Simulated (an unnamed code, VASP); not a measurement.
# Li3Sc: VASP beside the unnamed code

Contents of INCAR:

```
SYSTEM = Li3Sc
  ALGO = Fast
  EDIFF = 1E-6
  EDIFFG = -0.01
  ENCUT = 600
  GGA = PE
  IBRION = 2
  ISIF = 3
  ISMEAR = 0
  LASPH = .True.
  LCHARG = .False.
  LREAL = .False.
  LWAVE = .False.
  NELM = 60
  NSW = 100
  PREC = Accurate
  SIGMA = 0.1
```

File KPOINTS:

```
k-points
0
Gamma
  6 6 8
  0 0 0
```

File POSCAR:

```
Li3Sc
1.0
    6.2314559140      0.0000000000      0.0000000000
   -3.1157279570      5.3965991241      0.0000000000
    0.0000000000      0.0000000000      4.9326660000
Li Sc
6 2
Direct
    0.3217400000      0.1608700000      0.7500000000
    0.8391300000      0.1608700000      0.7500000000
    0.8391300000      0.6782600000      0.7500000000
    0.6782600000      0.8391300000      0.2500000000
    0.1608700000      0.8391300000      0.2500000000
    0.1608700000      0.3217400000      0.2500000000
    0.6666666700      0.3333333300      0.2500000000
    0.3333333300      0.6666666700      0.7500000000
```

Input for the unnamed code:

```yaml
crystal:
  lattice:
    - [6.231455914, 0.0, 0.0]
    - [-3.115727957, 5.3965991241, 0.0]
    - [0.0, 0.0, 4.932666]
  atoms:
    - { symbol: Li, position: [0.32174, 0.16087, 0.75] }
    - { symbol: Li, position: [0.83913, 0.16087, 0.75] }
    - { symbol: Li, position: [0.83913, 0.67826, 0.75] }
    - { symbol: Li, position: [0.67826, 0.83913, 0.25] }
    - { symbol: Li, position: [0.16087, 0.83913, 0.25] }
    - { symbol: Li, position: [0.16087, 0.32174, 0.25] }
    - { symbol: Sc, position: [0.66666667, 0.33333333, 0.25] }
    - { symbol: Sc, position: [0.33333333, 0.66666667, 0.75] }
basis:
  ecutwfc: 420
kpoints:
  mp_grid: { grid: [6, 6, 8] }
hamiltonian:
  xc: pbe
scf:
  occupations: { method: gaussian, width: 0.1 }
output:
  forces: true
  stress: true
  eigenvalues: true
relax:
  adjacent_minimum: "off"
  f_tol: 0.01
  max_steps: 80
  cell: { stress_tol: 0.05 }
```

Alike in both runs: task relaxation of cell and atoms; functional PBE; k mesh 6 × 6 × 8; occupations gaussian, width 0.1 eV; no spin polarisation.

|  | VASP | unnamed code |
| --- | --- | --- |
| version | VASP 6.6.1 | unnamed code |
| potentials or method | VASP PAW PBE potentials, release 64 (Li_sv, Sc_sv) | scalar-relativistic, plane waves, PAW |
| plane-wave cutoff (eV) | 600 | 420 |
| valence electrons in the cell | 40 | 40 |

|  | VASP | unnamed code | unnamed code less VASP |
| --- | --- | --- | --- |
| gap on the k mesh at the Fermi level, each at its own relaxed structure (eV) | none | none | - |
| relaxed volume (Å³/atom) | 20.69 | 20.75 | +0.061 |
| relaxed length of the cell vector where the two differ most in proportion (Å) | 6.208 | 6.217 | +0.0090 |

A gap of «none» marks a metal or a gap that the smearing closes.

Noted on VASP's run: the cutoff is under 1.25 times that of the potentials, so the pressure is a little rough.

Cost of the runs:

- unnamed code: 35 s of wall time on 1 thread of an Intel Xeon Platinum 8488C (Sapphire Rapids), started by `dft run input.yaml --threads 1 --pin off --max-ram 2560MiB --backend cpu --events-out ev --progress --plain --runs-dir out`.

Each time is that of a single run on a host shared with other jobs, which can slow it. The unnamed code's time covers its whole relaxation, of 4 steps. The unnamed code was a development build.
